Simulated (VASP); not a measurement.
# Sc (Fm-3m) in VASP: single point with PBE

Aim: the single point of Sc with PBE.

All numbers are computed with VASP 6.6.1; they aren't measurements. Logs are shortened: lines on timing, memory, paths and dates and some standing lists are left out, and cuts for length are marked.

## 1. The cell of the first run

The structure is cubic, space group Fm-3m (No. 225). Conventional cell: a = 4.709 Å, b = 4.709 Å, c = 4.709 Å, α = 90.00°, β = 90.00°, γ = 90.00°. Within 4.4 Å of Sc (site symmetry m-3m) lie 12 Sc at 3.33 Å.

## 2. Single point, PBE (volume scaled by 1.06)

The input, INCAR:

```
SYSTEM = Sc
PREC = Accurate
ENCUT = 520
EDIFF = 1E-6
ISMEAR = -1
SIGMA = 0.03
LREAL = .FALSE.
LASPH = .TRUE.
NELM = 60
ALGO = Normal
ISIF = 2
LWAVE = .FALSE.
LCHARG = .TRUE.
GGA = PE
LELF = .TRUE.
LVHAR = .TRUE.
NBANDS = 12
```

The input, KPOINTS:

```
regular mesh
0
G
  13 13 13
  0 0 0
```

The input, POSCAR:

```
Sc
1.0
    0.0000000000      2.3546622428      2.3546622428
    2.3546622428      0.0000000000      2.3546622428
    2.3546622428      2.3546622428      0.0000000000
Sc
1
Direct
    0.0000000000      0.0000000000      0.0000000000
```

Potentials or basis: VASP PAW PBE potentials, release 64 (Sc_sv).

Launch:

```bash
$ cat potpaw_PBE.64/Sc_sv/POTCAR > POTCAR
$ mpirun -np 1 vasp_std > vasp.out
```

OUTCAR:

```text
SYSTEM = Sc
   PREC = Accurate
   ENCUT = 520
   EDIFF = 1E-6
   ISMEAR = -1
   LREAL = .FALSE.
   LASPH = .TRUE.
   NELM = 60
   ISIF = 2
   GGA = PE

 ion  position               nearest neighbor table
   1  0.000  0.000  0.000-

  LATTYP: Found a face centered cubic cell.
 ALAT       =     4.7093244856

  Lattice vectors:

 A1 = (   0.0000000000,   2.3546622428,   2.3546622428)
 A2 = (   2.3546622428,   0.0000000000,   2.3546622428)
 A3 = (   2.3546622428,   2.3546622428,   0.0000000000)

Analysis of symmetry for initial positions (statically):
=====================================================================
 Subroutine PRICEL returns:
 Original cell was already a primitive cell.

 Routine SETGRP: Setting up the symmetry group for a
 face centered cubic supercell.

 Subroutine GETGRP returns: Found 48 space group operations
 (whereof 48 operations were pure point group operations)
 out of a pool of 48 trial point group operations.

The static configuration has the point symmetry O_h .

Analysis of symmetry for dynamics (positions and initial velocities):
=====================================================================
 Subroutine PRICEL returns:
 Original cell was already a primitive cell.

 Routine SETGRP: Setting up the symmetry group for a
 face centered cubic supercell.

 Subroutine GETGRP returns: Found 48 space group operations
 (whereof 48 operations were pure point group operations)
 out of a pool of 48 trial point group operations.

The dynamic configuration has the point symmetry O_h .

 Subroutine INISYM returns: Found 48 space group operations
 (whereof 48 operations are pure point group operations),
 and found     1 'primitive' translations

----------------------------------------------------------------------------------------

                                     Primitive cell

  volume of cell :      26.1105

  direct lattice vectors                    reciprocal lattice vectors
     0.000000000  2.354662243  2.354662243    -0.212344680  0.212344680  0.212344680
     2.354662243  0.000000000  2.354662243     0.212344680 -0.212344680  0.212344680
     2.354662243  2.354662243  0.000000000     0.212344680  0.212344680 -0.212344680

  length of vectors
     3.329995279  3.329995279  3.329995279     0.367791774  0.367791774  0.367791774

  position of ions in fractional coordinates (direct lattice)
     0.000000000  0.000000000  0.000000000

  ion indices of the primitive-cell ions
   primitive index   ion index
                 1           1

----------------------------------------------------------------------------------------

 KPOINTS: regular mesh

Automatic generation of k-mesh.
 Grid dimensions read from file:
 generate k-points for:   13   13   13

 Generating k-lattice:

  Cartesian coordinates                     Fractional coordinates (reciprocal lattice)
    -0.016334206  0.016334206  0.016334206     0.076923077  0.000000000  0.000000000
     0.016334206 -0.016334206  0.016334206     0.000000000  0.076923077  0.000000000
     0.016334206  0.016334206 -0.016334206     0.000000000  0.000000000  0.076923077

  Length of vectors
     0.028291675  0.028291675  0.028291675

  Shift w.r.t. Gamma in fractional coordinates (k-lattice)
     0.000000000  0.000000000  0.000000000

 Subroutine IBZKPT returns following result:
 ===========================================

 Found     84 irreducible k-points:

 Following reciprocal coordinates:
            Coordinates               Weight
  0.000000  0.000000  0.000000      1.000000
  0.076923  0.000000  0.000000      8.000000
  0.153846  0.000000  0.000000      8.000000
  0.230769  0.000000  0.000000      8.000000
  0.307692  0.000000  0.000000      8.000000
  0.384615  0.000000  0.000000      8.000000
[... 16 lines left out ...]
  0.384615  0.153846  0.000000     24.000000
  0.461538  0.153846  0.000000     24.000000
 [... further k-points ...]
   k-points           NKPTS =     84   k-points in BZ     NKDIM =     84   number of bands    NBANDS=     12
   number of dos      NEDOS =    301   number of ions     NIONS =      1
   total plane-waves  NPLWV =  21952
   dimension x,y,z NGX =    28 NGY =   28 NGZ =   28
   dimension x,y,z NGXF=    56 NGYF=   56 NGZF=   56
   ions per type =               1
   NGX,Y,Z   is equivalent  to a cutoff of  13.98, 13.98, 13.98 a.u.
   NGXF,Y,Z  is equivalent  to a cutoff of  27.96, 27.96, 27.96 a.u.
 SYSTEM =  Sc
   PREC   = accura    normal or accurate (medium, high low for compatibility)
   ISTART =      0    job   : 0-new  1-cont  2-samecut
   ICHARG =      2    charge: 1-file 2-atom 10-const
   ISPIN  =      1    spin polarized calculation?
   LNONCOLLINEAR =      F non collinear calculations
   LSORBIT =      F    spin-orbit coupling
   LASPH  =      T    aspherical Exc in radial PAW
   ENCUT  =  520.0 eV  38.22 Ry    6.18 a.u.   6.19  6.19  6.19*2*pi/ulx,y,z
   NELM   =     60;   NELMIN=  2; NELMDL= -5     # of ELM steps
   EDIFF  = 0.1E-05   stopping-criterion for ELM
   LREAL  =      F    real-space projection
   EDIFFG = 0.1E-04   stopping-criterion for IOM
   NSW    =      0    number of steps for IOM
   IBRION =     -1    ionic relax: 0-MD 1-quasi-New 2-CG
   NFREE  =      0    steps in history (QN), initial steepest desc. (CG)
   ISIF   =      2    stress and relaxation
   ISYM   =      2    0-nonsym 1-usesym 2-fastsym
   POTIM  = 0.5000    time-step for ionic-motion
   TEBEG  =    0.0;   TEEND  =   0.0 temperature during run
   PSTRESS=    0.0 pullay stress
   NELECT =      11.0000    total number of electrons
   NUPDOWN=      -1.0000    fix difference up-down
   EMIN   =  10.00;   EMAX   =-10.00  energy-range for DOS
   EFERMI =   0.00;   METHOD = LEGACY
   ISMEAR =    -1;   SIGMA  =   0.03  broadening in eV -4-tet -1-fermi 0-gaus
   EFERMI_NEDOS =   21; number of points for ismear=-14 and -15
   IALGO  =     38    algorithm
   IMIX   =      4    mixing-type and parameters
     AMIX     =   0.40;   BMIX     =  1.00
     AMIX_MAG =   1.60;   BMIX_MAG =  1.00
  volume/ion in A,a.u.               =      26.11       176.20
  Fermi-wavevector in a.u.,A,eV,Ry     =   1.227252  2.319170 20.492383  1.506148
  Thomas-Fermi vector in A             =   2.362222
   LORBIT       =      0    0 simple, 1 ext, 2 COOP (PROOUT), +10 PAW based schemes
   GGA     = PE    functional components
   LHFCALC =     F    Hartree Fock is set to
   AEXX    =    0.0000 exact exchange contribution
   IVDW    =     0    specifies the selected vdW correction
   LEPSILON=     F    determine dielectric tensor
   LRPA    =     F    only Hartree local field effects (RPA)
 non-spin polarized calculation
  energy-cutoff  :      520.00
  volume of cell :       26.11
 maximum number of plane-waves:       725
 NGX is ok and might be reduce to    28
   NGX = 13   NGY = 13   NGZ = 13

 number of electron      11.0000001 magnetization

 Free energy of the ion-electron system (eV)
  ---------------------------------------------------
  ext. energy  EPLUGINS =         0.00000000
  ---------------------------------------------------
  free energy    TOTEN  =        -6.19182067 eV

  energy without entropy =       -6.18538481  energy(sigma->0) =       -6.18860274

 E-fermi :   3.4043     XC(G=0):  -9.6488

 val. band max:        3.4041407028   @ k =  -0.3846   0.1538   0.0000
 cond. band min:       3.4104090236   @ k =   0.3077   0.3077   0.0000
 fundamental gap:      0.0062683208
 Fermi energy:         3.4043081827

 k-point     1 :       0.0000    0.0000    0.0000
  band No.  band energies     occupation
      1     -46.1918      2.00000
      2     -24.6365      2.00000
      3     -24.6365      2.00000
      4     -24.6365      2.00000
      5      -1.6686      2.00000
      6       4.9025      0.00000
      7       4.9025      0.00000
      8       4.9025      0.00000
      9       6.1738      0.00000
     10       6.1738      0.00000
     11      15.5998      0.00000
     12      18.7559      0.00000

 k-point     2 :       0.0769    0.0000    0.0000
  band No.  band energies     occupation
      1     -46.1892      2.00000
      2     -24.6554      2.00000
      3     -24.6390      2.00000
      4     -24.6390      2.00000
      5      -1.5263      2.00000
      6       4.8005      0.00000
      7       4.9535      0.00000
      8       4.9535      0.00000
      9       6.1393      0.00000
     10       6.1393      0.00000
     11      15.6961      0.00000
     12      17.6280      0.00000

 k-point     3 :       0.1538    0.0000    0.0000
  band No.  band energies     occupation
      1     -46.1819      2.00000
      2     -24.7075      2.00000
      3     -24.6458      2.00000
      4     -24.6458      2.00000
      5      -1.1125      2.00000
      6       4.5350      0.00000
      7       5.0642      0.00000
      8       5.0642      0.00000
      9       6.0887      0.00000
     10       6.0887      0.00000
     11      15.3154      0.00000
     12      16.4207      0.00000
[... 286 lines left out ...]
 k-point    23 :       0.3846    0.1538    0.0000
  band No.  band energies     occupation
      1     -46.1519      2.00000
      2     -24.8741      2.00000
      3     -24.6988      2.00000
      4     -24.6931      2.00000
      5       0.9934      2.00000
      6       3.5926      0.00375
      7       4.6221      0.00000
      8       5.3216      0.00000
      9       6.5359      0.00000
     10       6.8730      0.00000
     11      11.6330      0.00000
     12      15.4397      0.00000

 k-point    24 :       0.4615    0.1538    0.0000
  band No.  band energies     occupation
      1     -46.1448      2.00000
      2     -24.9171      2.00000
      3     -24.7143      2.00000
      4     -24.6960      2.00000
      5       1.7256      2.00000
      6       3.3757      1.44327
      7       4.4986      0.00000
      8       5.2106      0.00000
      9       7.0224      0.00000
     10       7.0956      0.00000
     11      10.2352      0.00000
     12      14.9014      0.00000

 [... further k-points ...]
[... 5 lines left out ...]
  --------------------------------------------------------------------------------------
  -------------------------------------------------------------------------------------
  Total       -0.4361906     -0.4361906     -0.4361906      0.0000000      0.0000000     -0.0000000
  in kB      -26.7652332    -26.7652332    -26.7652332      0.0000000      0.0000000     -0.0000000
  external PRESSURE =     -26.7652332 kB  Pullay stress =       0.0000000 kB

 VOLUME and BASIS-vectors are now :
 -----------------------------------------------------------------------------
  energy-cutoff  :      520.00
  volume of cell :       26.11
      direct lattice vectors                 reciprocal lattice vectors
     0.000000000  2.354662243  2.354662243    -0.212344680  0.212344680  0.212344680
     2.354662243  0.000000000  2.354662243     0.212344680 -0.212344680  0.212344680
     2.354662243  2.354662243  0.000000000     0.212344680  0.212344680 -0.212344680

 POSITION                                       TOTAL-FORCE (eV/Angst)
 -----------------------------------------------------------------------------------
      0.00000      0.00000      0.00000         0.000000      0.000000      0.000000
 -----------------------------------------------------------------------------------
    total drift:                               -0.000000     -0.000000     -0.000000

  FREE ENERGIE OF THE ION-ELECTRON SYSTEM (eV)
  ---------------------------------------------------
  free  energy   TOTEN  =        -6.1918206735 eV

  energy  without entropy=       -6.1853848100  energy(sigma->0) =       -6.18860274
```

Run time: 18 s. Hardware: 1 thread of Intel Xeon 6975P-C (Granite Rapids), shared host; peak memory 0.16 GiB.

Results:

```yaml
Free_energy: -6.1918 eV
Pressure: -2.7 GPa
```
